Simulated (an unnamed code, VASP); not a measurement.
# Two plane-wave programs on HfTiH6

File INCAR:

```
SYSTEM = HfTiH6
  ALGO = Normal
  EDIFF = 1E-6
  EDIFFG = -0.04
  ENCUT = 600
  GGA = PE
  IBRION = 2
  ISIF = 3
  ISMEAR = 0
  LASPH = .True.
  LCHARG = .False.
  LREAL = .False.
  LWAVE = .False.
  NELM = 100
  NSW = 90
  PREC = Accurate
  SIGMA = 0.1
```

Contents of KPOINTS:

```
k-points
0
Gamma
  6 6 6
  0 0 0
```

File POSCAR:

```
HfTiH6
1.0
    3.0642048032      1.7691194680      2.0102965892
   -3.0642048032      1.7691194680      2.0102965892
    0.0000000000     -3.5382389359      2.0102965892
Hf Ti H
1 1 6
Direct
    0.0000000000      0.0000000000      0.0000000000
    0.5000000000      0.5000000000      0.5000000000
    0.2650000000      0.2650000000      0.9260000000
    0.9260000000      0.2650000000      0.2650000000
    0.2650000000      0.9260000000      0.2650000000
    0.0740000000      0.7350000000      0.7350000000
    0.7350000000      0.7350000000      0.0740000000
    0.7350000000      0.0740000000      0.7350000000
```

Input for the unnamed code:

```yaml
crystal:
  lattice:
    - [3.0642048032, 1.769119468, 2.0102965892]
    - [-3.0642048032, 1.769119468, 2.0102965892]
    - [0.0, -3.5382389359, 2.0102965892]
  atoms:
    - { symbol: Hf, position: [0.0, 0.0, 0.0] }
    - { symbol: Ti, position: [0.5, 0.5, 0.5] }
    - { symbol: H, position: [0.265, 0.265, 0.926] }
    - { symbol: H, position: [0.926, 0.265, 0.265] }
    - { symbol: H, position: [0.265, 0.926, 0.265] }
    - { symbol: H, position: [0.074, 0.735, 0.735] }
    - { symbol: H, position: [0.735, 0.735, 0.074] }
    - { symbol: H, position: [0.735, 0.074, 0.735] }
basis:
  ecutwfc: 420
kpoints:
  mp_grid: { grid: [6, 6, 6] }
hamiltonian:
  xc: pbe
scf:
  occupations: { method: gaussian, width: 0.1 }
  lower_state_search: "off"
output:
  forces: true
  stress: true
  eigenvalues: true
relax:
  adjacent_minimum: "off"
  f_tol: 0.04
  max_steps: 70
  cell: { stress_tol: 0.4 }
```

Alike in both runs: task relaxation of cell and atoms; functional PBE; k mesh 6 × 6 × 6; occupations gaussian, width 0.1 eV; no spin polarisation.

|  | VASP | unnamed code |
| --- | --- | --- |
| version | VASP 6.6.1 | unnamed code |
| potentials or method | VASP PAW PBE potentials, release 64 (Hf_pv, Ti_sv, H), cutoff 600 eV | scalar-relativistic, plane waves, PAW |
| valence electrons in the cell | 28 | 44 |

```tsv
	VASP	unnamed code	unnamed code less VASP
gap on the k mesh at the Fermi level, each at its own relaxed structure (eV)	none	none	-
relaxed volume (Å³/atom)	6.73	6.76	+0.036
relaxed cell length with the largest relative difference (Å)	3.779	3.786	+0.0071
```

A gap of «none» marks a metal or a gap that the smearing closes. VASP's potentials hold 28 valence electrons a cell and the unnamed code's 44, so a difference there can come from the potentials and not from the codes.

Spin-orbit coupling is off throughout. Noted on VASP's run: the volume moved by over 15 %.

Time and hardware:

- unnamed code: 44 s of wall time on 1 thread of an Arm Neoverse V2, started by `dft run input.yaml --threads 1 --pin off --max-ram 2560MiB --backend cpu --events-out ev --progress --plain --runs-dir out`.

Each run was timed once on a host shared with other jobs, which can slow it. The unnamed code's time covers its whole relaxation, of 11 steps. The unnamed code was a development build.
